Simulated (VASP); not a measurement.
# Al (R-3m) in VASP: notebook

The runs below take Al through electric field gradients, with PBE.

Program: VASP 6.6.1. These are calculated values, not measurements. Logs are shortened: lines on timing, memory, paths and dates and some standing lists are left out, and cuts for length are marked.

**1. The cell of the first run**

Symmetry: R-3m, No. 166, trigonal system. The conventional cell has a = 2.899 Å, b = 2.899 Å, c = 6.787 Å, α = 90.00°, β = 90.00°, γ = 120.00°. Within 3.7 Å of Al (site symmetry -3m) lie 12 Al at 2.81 to 2.90 Å.

**2. Electric field gradients, PBE (equal xy, yz and zx shear strains of -3 %)**

Contents of INCAR:

```
SYSTEM = Al
PREC = Accurate
ENCUT = 400
EDIFF = 1E-8
ISMEAR = -1
SIGMA = 0.05
LREAL = .FALSE.
LASPH = .TRUE.
NELM = 120
ALGO = Normal
ISIF = 2
LWAVE = .FALSE.
LCHARG = .FALSE.
GGA = PE
LEFG = .TRUE.
NBANDS = 8
GGA_COMPAT = .FALSE.
```

Contents of KPOINTS:

```
Automatic mesh
0
G
  17 17 17
  0 0 0
```

Contents of POSCAR:

```
Al
1.0
   -0.0605937986      1.9894963871      1.9894963871
    1.9894963871     -0.0605937986      1.9894963871
    1.9894963871      1.9894963871     -0.0605937986
Al
1
Direct
    0.0000000000      0.0000000000      0.0000000000
```

Potentials or basis: VASP PAW PBE potentials, release 64 (Al).

Started as:

```bash
> cat potpaw_PBE.64/Al/POTCAR > POTCAR
> mpirun -np 1 vasp_std > vasp.out
```

OUTCAR:

```text
SYSTEM = Al
   PREC = Accurate
   ENCUT = 400
   EDIFF = 1E-8
   ISMEAR = -1
   LREAL = .FALSE.
   LASPH = .TRUE.
   NELM = 120
   ISIF = 2
   GGA = PE

 ion  position               nearest neighbor table
   1  0.000  0.000  0.000-

  LATTYP: Found a trigonal (rhomboedric) cell.
 ALAT       =     2.8142251788
 COS(alpha) =     0.4693254694

  Lattice vectors:

 A1 = (  -0.0605937986,   1.9894963871,   1.9894963871)
 A2 = (   1.9894963871,  -0.0605937986,   1.9894963871)
 A3 = (   1.9894963871,   1.9894963871,  -0.0605937986)

Analysis of symmetry for initial positions (statically):
=====================================================================
 Subroutine PRICEL returns:
 Original cell was already a primitive cell.

 Routine SETGRP: Setting up the symmetry group for a
 trigonal (rhombohedral) supercell.

 Subroutine GETGRP returns: Found 12 space group operations
 (whereof 12 operations were pure point group operations)
 out of a pool of 12 trial point group operations.

The static configuration has the point symmetry D_3d.

Analysis of symmetry for dynamics (positions and initial velocities):
=====================================================================
 Subroutine PRICEL returns:
 Original cell was already a primitive cell.

 Routine SETGRP: Setting up the symmetry group for a
 trigonal (rhombohedral) supercell.

 Subroutine GETGRP returns: Found 12 space group operations
 (whereof 12 operations were pure point group operations)
 out of a pool of 12 trial point group operations.

The dynamic configuration has the point symmetry D_3d.

 Subroutine INISYM returns: Found 12 space group operations
 (whereof 12 operations are pure point group operations),
 and found     1 'primitive' translations

----------------------------------------------------------------------------------------

                                     Primitive cell

  volume of cell :      16.4685

  direct lattice vectors                    reciprocal lattice vectors
    -0.060593799  1.989496387  1.989496387    -0.240120188  0.247663231  0.247663231
     1.989496387 -0.060593799  1.989496387     0.247663231 -0.240120188  0.247663231
     1.989496387  1.989496387 -0.060593799     0.247663231  0.247663231 -0.240120188

  length of vectors
     2.814225179  2.814225179  2.814225179     0.424654985  0.424654985  0.424654985

  position of ions in fractional coordinates (direct lattice)
     0.000000000  0.000000000  0.000000000

  ion indices of the primitive-cell ions
   primitive index   ion index
                 1           1

----------------------------------------------------------------------------------------

 KPOINTS: Automatic mesh

Automatic generation of k-mesh.
 Grid dimensions read from file:
 generate k-points for:   17   17   17

 Generating k-lattice:

  Cartesian coordinates                     Fractional coordinates (reciprocal lattice)
    -0.014124717  0.014568425  0.014568425     0.058823529 -0.000000000 -0.000000000
     0.014568425 -0.014124717  0.014568425    -0.000000000  0.058823529 -0.000000000
     0.014568425  0.014568425 -0.014124717    -0.000000000 -0.000000000  0.058823529

  Length of vectors
     0.024979705  0.024979705  0.024979705

  Shift w.r.t. Gamma in fractional coordinates (k-lattice)
     0.000000000  0.000000000  0.000000000

 Subroutine IBZKPT returns following result:
 ===========================================

 Found    489 irreducible k-points:

 Following reciprocal coordinates:
            Coordinates               Weight
  0.000000  0.000000  0.000000      1.000000
  0.058824  0.000000 -0.000000      6.000000
  0.117647  0.000000  0.000000      6.000000
  0.176471  0.000000  0.000000      6.000000
  0.235294  0.000000  0.000000      6.000000
  0.294118  0.000000  0.000000      6.000000
[... 16 lines left out ...]
 -0.176471  0.058824 -0.000000     12.000000
 -0.117647  0.058824  0.000000     12.000000
 [... further k-points ...]
   k-points           NKPTS =    489   k-points in BZ     NKDIM =    489   number of bands    NBANDS=      8
   number of dos      NEDOS =    301   number of ions     NIONS =      1
   total plane-waves  NPLWV =   5832
   dimension x,y,z NGX =    18 NGY =   18 NGZ =   18
   dimension x,y,z NGXF=    36 NGYF=   36 NGZF=   36
   ions per type =               1
   NGX,Y,Z   is equivalent  to a cutoff of  10.63, 10.63, 10.63 a.u.
   NGXF,Y,Z  is equivalent  to a cutoff of  21.27, 21.27, 21.27 a.u.
 SYSTEM =  Al
   PREC   = accura    normal or accurate (medium, high low for compatibility)
   ISTART =      0    job   : 0-new  1-cont  2-samecut
   ICHARG =      2    charge: 1-file 2-atom 10-const
   ISPIN  =      1    spin polarized calculation?
   LNONCOLLINEAR =      F non collinear calculations
   LSORBIT =      F    spin-orbit coupling
   LASPH  =      T    aspherical Exc in radial PAW
   ENCUT  =  400.0 eV  29.40 Ry    5.42 a.u.   4.59  4.59  4.59*2*pi/ulx,y,z
   NELM   =    120;   NELMIN=  2; NELMDL= -5     # of ELM steps
   EDIFF  = 0.1E-07   stopping-criterion for ELM
   LREAL  =      F    real-space projection
   EDIFFG = 0.1E-06   stopping-criterion for IOM
   NSW    =      0    number of steps for IOM
   IBRION =     -1    ionic relax: 0-MD 1-quasi-New 2-CG
   NFREE  =      0    steps in history (QN), initial steepest desc. (CG)
   ISIF   =      2    stress and relaxation
   ISYM   =      2    0-nonsym 1-usesym 2-fastsym
   POTIM  = 0.5000    time-step for ionic-motion
   TEBEG  =    0.0;   TEEND  =   0.0 temperature during run
   PSTRESS=    0.0 pullay stress
   NELECT =       3.0000    total number of electrons
   NUPDOWN=      -1.0000    fix difference up-down
   EMIN   =  10.00;   EMAX   =-10.00  energy-range for DOS
   EFERMI =   0.00;   METHOD = LEGACY
   ISMEAR =    -1;   SIGMA  =   0.05  broadening in eV -4-tet -1-fermi 0-gaus
   EFERMI_NEDOS =   21; number of points for ismear=-14 and -15
   IALGO  =     38    algorithm
   IMIX   =      4    mixing-type and parameters
     AMIX     =   0.40;   BMIX     =  1.00
     AMIX_MAG =   1.60;   BMIX_MAG =  1.00
  volume/ion in A,a.u.               =      16.47       111.14
  Fermi-wavevector in a.u.,A,eV,Ry     =   0.928034  1.753729 11.717969  0.861246
  Thomas-Fermi vector in A             =   2.054167
   LORBIT       =      0    0 simple, 1 ext, 2 COOP (PROOUT), +10 PAW based schemes
   GGA     = PE    functional components
   LHFCALC =     F    Hartree Fock is set to
   AEXX    =    0.0000 exact exchange contribution
   IVDW    =     0    specifies the selected vdW correction
   LEPSILON=     F    determine dielectric tensor
   LRPA    =     F    only Hartree local field effects (RPA)
 non-spin polarized calculation
  energy-cutoff  :      400.00
  volume of cell :       16.47
 maximum number of plane-waves:       313
   NGX =  9   NGY =  9   NGZ =  9

 number of electron       3.0000000 magnetization

 Free energy of the ion-electron system (eV)
  ---------------------------------------------------
  ext. energy  EPLUGINS =         0.00000000
  ---------------------------------------------------
  free energy    TOTEN  =        -3.74408362 eV

  energy without entropy =       -3.74103794  energy(sigma->0) =       -3.74256078

 E-fermi :   8.0297     XC(G=0): -10.2022

 val. band max:        8.0134158554   @ k =  -0.2353   0.3529   0.1765
 cond. band min:       8.0428661990   @ k =  -0.4706   0.2353   0.2353
 fundamental gap:      0.0294503436
 Fermi energy:         8.0296972816

 k-point     1 :       0.0000    0.0000    0.0000
  band No.  band energies     occupation
      1      -3.1285      2.00000
      2      20.1745      0.00000
      3      20.1745      0.00000
      4      21.5799      0.00000
      5      21.6511      0.00000
      6      21.6511      0.00000
      7      22.7015      0.00000
      8      25.0505      0.00000

 k-point     2 :       0.0588    0.0000   -0.0000
  band No.  band energies     occupation
      1      -3.0362      2.00000
      2      18.6023      0.00000
      3      19.8676      0.00000
      4      20.9684      0.00000
      5      22.1005      0.00000
      6      22.5458      0.00000
      7      23.4744      0.00000
      8      25.6522      0.00000
[... 221 lines left out ...]
 k-point    23 :      -0.1765    0.0588   -0.0000
  band No.  band energies     occupation
      1      -2.0321      2.00000
      2      13.2786      0.00000
      3      17.1919      0.00000
      4      20.7472      0.00000
      5      22.8845      0.00000
      6      23.5920      0.00000
      7      24.2513      0.00000
      8      24.8850      0.00000

 k-point    24 :      -0.1176    0.0588    0.0000
  band No.  band energies     occupation
      1      -2.5498      2.00000
      2      15.5345      0.00000
      3      17.6243      0.00000
      4      21.0872      0.00000
      5      22.7497      0.00000
      6      24.0249      0.00000
      7      24.5196      0.00000
      8      24.9797      0.00000

 [... further k-points ...]
[... 5 lines left out ...]
  --------------------------------------------------------------------------------------
  -------------------------------------------------------------------------------------
  Total        0.0245798      0.0245798      0.0245798      0.1198349      0.1198349      0.1198349
  in kB        2.3912985      2.3912985      2.3912985     11.6584117     11.6584117     11.6584117
  external PRESSURE =       2.3912985 kB  Pullay stress =       0.0000000 kB

 VOLUME and BASIS-vectors are now :
 -----------------------------------------------------------------------------
  energy-cutoff  :      400.00
  volume of cell :       16.47
      direct lattice vectors                 reciprocal lattice vectors
    -0.060593799  1.989496387  1.989496387    -0.240120188  0.247663231  0.247663231
     1.989496387 -0.060593799  1.989496387     0.247663231 -0.240120188  0.247663231
     1.989496387  1.989496387 -0.060593799     0.247663231  0.247663231 -0.240120188

 POSITION                                       TOTAL-FORCE (eV/Angst)
 -----------------------------------------------------------------------------------
      0.00000      0.00000      0.00000         0.000000      0.000000     -0.000000
 -----------------------------------------------------------------------------------
    total drift:                                0.000000      0.000000      0.000000

  FREE ENERGIE OF THE ION-ELECTRON SYSTEM (eV)
  ---------------------------------------------------
  free  energy   TOTEN  =        -3.7440836176 eV

  energy  without entropy=       -3.7410379363  energy(sigma->0) =       -3.74256078

 Electric field gradients (V/A^2)
---------------------------------------------------------------------
 ion       V_xx      V_yy      V_zz      V_xy      V_xz      V_yz
---------------------------------------------------------------------
   1      -0.000     0.000    -0.000    -2.701    -2.701    -2.701
---------------------------------------------------------------------

 Electric field gradients after diagonalization (V/A^2)
 (convention: |V_zz| > |V_xx| > |V_yy|)
----------------------------------------------------------------------
 ion       V_xx      V_yy      V_zz     asymmetry (V_yy - V_xx)/ V_zz
----------------------------------------------------------------------
   1       2.701     2.701    -5.402       0.000
----------------------------------------------------------------------

           NMR quadrupolar parameters

 Cq : quadrupolar parameter    Cq=e*Q*V_zz/h
 eta: asymmetry parameters     (V_yy - V_xx)/ V_zz
 Q  : nuclear electric quadrupole moment in mb (millibarn)
----------------------------------------------------------------------
 ion       Cq(MHz)       eta       Q (mb)
----------------------------------------------------------------------
   1      -0.013       0.000       1.000
----------------------------------------------------------------------
```

Wall time 46 s (1 thread of Intel Xeon Platinum 8375C at 2.90GHz (Ice Lake), shared host); peak memory 0.14 GiB.

What came out:

| Quantity | Value |
| --- | --- |
| Free energy | -3.7441 eV |
| Pressure | 0.2 GPa |
| Band gap on the k mesh | zero (an odd number of electrons rules out a gap without spin polarisation) |
| Largest electric field gradient by atom | Al -5.4 V/Å² |

Levels at points of the mesh, in eV from the Fermi level:
| k point | band 1 | band 2 | band 3 | band 4 | band 5 |
| --- | --- | --- | --- | --- | --- |
| (0.00, 0.00, 0.00) | -11.16 | 12.14 | 12.14 | 13.55 | 13.62 |

Electric field gradients, principal values (V/Å²):
```tsv
atom	least	middle	greatest (by size)
1 Al	2.701	2.701	-5.402
```

Caveat: the cell differs from its parent crystal (equal xy, yz and zx shear strains of -3 %); without QUAD_EFG the Cq values of the log hold for a quadrupole moment of 1 mb, not for the nuclei.

**3. Electric field gradients, PBE (equal xy, yz and zx shear strains of -3 %)**

Contents of INCAR:

```
PREC     = Accurate       # precision mode
ENCUT    = 400            # plane-wave cutoff, eV
EDIFF    = 1E-8           # SCF threshold, eV
ISMEAR   = -1             # smearing method
SIGMA    = 0.05           # smearing width, eV
LREAL    = False          # projectors in reciprocal space
LASPH    = True           # aspherical terms in the spheres
NELM     = 120            # most SCF steps
ALGO     = Normal         # electronic algorithm
ISIF     = 2              # what is computed and relaxed
LWAVE    = False          # write WAVECAR
LCHARG   = False          # write CHGCAR
GGA      = PE             # functional
LEFG     = True         
NBANDS   = 8              # bands
GGA_COMPAT= False
```

Contents of KPOINTS:

```
Automatic mesh
0
Gamma
  17 17 17
```

POSCAR is that of step 2.

Potentials or basis: VASP PAW PBE potentials, release 64 (Al).

Started as:

```bash
> cat potpaw_PBE.64/Al/POTCAR > POTCAR
> mpirun -np 1 vasp_std > vasp.out
```

OUTCAR:

```text
PREC = Accurate
   ENCUT = 400
   EDIFF = 1E-8
   ISMEAR = -1
   LREAL = False
   LASPH = True
   NELM = 120
   ISIF = 2
   GGA = PE

 ion  position               nearest neighbor table
   1  0.000  0.000  0.000-

  LATTYP: Found a trigonal (rhomboedric) cell.
 ALAT       =     2.8142251788
 COS(alpha) =     0.4693254694

  Lattice vectors:

 A1 = (  -0.0605937986,   1.9894963871,   1.9894963871)
[... 469 lines left out ...]
 -----------------------------------------------------------------------------------
    total drift:                                0.000000      0.000000      0.000000

  FREE ENERGIE OF THE ION-ELECTRON SYSTEM (eV)
  ---------------------------------------------------
  free  energy   TOTEN  =        -3.7440836176 eV

  energy  without entropy=       -3.7410379363  energy(sigma->0) =       -3.74256078

 Electric field gradients (V/A^2)
---------------------------------------------------------------------
 ion       V_xx      V_yy      V_zz      V_xy      V_xz      V_yz
---------------------------------------------------------------------
   1      -0.000     0.000    -0.000    -2.701    -2.701    -2.701
---------------------------------------------------------------------

 Electric field gradients after diagonalization (V/A^2)
 (convention: |V_zz| > |V_xx| > |V_yy|)
----------------------------------------------------------------------
 ion       V_xx      V_yy      V_zz     asymmetry (V_yy - V_xx)/ V_zz
----------------------------------------------------------------------
   1       2.701     2.701    -5.402       0.000
----------------------------------------------------------------------

           NMR quadrupolar parameters

 Cq : quadrupolar parameter    Cq=e*Q*V_zz/h
 eta: asymmetry parameters     (V_yy - V_xx)/ V_zz
 Q  : nuclear electric quadrupole moment in mb (millibarn)
----------------------------------------------------------------------
 ion       Cq(MHz)       eta       Q (mb)
----------------------------------------------------------------------
   1      -0.013       0.000       1.000
----------------------------------------------------------------------
```

OSZICAR:

```text
N       E                     dE             d eps       ncg     rms          rms(c)
DAV:   1    -0.273840338644E+01   -0.27384E+01   -0.71112E+02  8040   0.154E+02
DAV:   2    -0.376208492573E+01   -0.10237E+01   -0.97615E+00 11200   0.161E+01
DAV:   3    -0.376650228296E+01   -0.44174E-02   -0.44150E-02  9792   0.111E+00
DAV:   4    -0.376651143629E+01   -0.91533E-05   -0.91541E-05 12424   0.447E-02
DAV:   5    -0.376651145845E+01   -0.22160E-07   -0.22434E-07  9920   0.113E-03    0.131E+00
DAV:   6    -0.375357547343E+01    0.12936E-01   -0.15822E-03 10336   0.186E-01    0.764E-01
DAV:   7    -0.374408993500E+01    0.94855E-02   -0.47936E-03 10320   0.303E-01    0.148E-01
DAV:   8    -0.374408558538E+01    0.43496E-05   -0.13633E-05 10880   0.252E-02    0.970E-03
DAV:   9    -0.374408395693E+01    0.16285E-05   -0.83518E-07 11384   0.397E-03    0.633E-04
DAV:  10    -0.374408364158E+01    0.31535E-06   -0.40488E-09 11320   0.406E-04    0.314E-04
DAV:  11    -0.374408360386E+01    0.37720E-07   -0.97411E-11  7224   0.568E-05    0.549E-05
DAV:  12    -0.374408361690E+01   -0.13041E-07   -0.79612E-12  5624   0.156E-05    0.116E-05
DAV:  13    -0.374408361755E+01   -0.65292E-09   -0.32096E-13  4696   0.326E-06
   1 F= -.37440836E+01 E0= -.37425608E+01  d E =-.304568E-02
```

It took 32 s on 1 thread of Intel Xeon Platinum 8375C at 2.90GHz (Ice Lake), shared host; peak memory 0.14 GiB.

Results:

| Item | Value |
| --- | --- |
| Free energy | -3.7441 eV |
| Pressure | 0.2 GPa |
| Band gap on the k mesh | zero (an odd number of electrons rules out a gap without spin polarisation) |
| Largest electric field gradient by atom | Al -5.4 V/Å² |

Stress tensor (GPa, compression positive):
```
0.24 1.17 1.17
1.17 0.24 1.17
1.17 1.17 0.24
```

Electric field gradients, principal values (V/Å²):
```csv
atom,least,middle,greatest (by size)
1 Al,2.701,2.701,-5.402
```

Caveat: the cell differs from its parent crystal (equal xy, yz and zx shear strains of -3 %); without QUAD_EFG the Cq values of the log hold for a quadrupole moment of 1 mb, not for the nuclei.
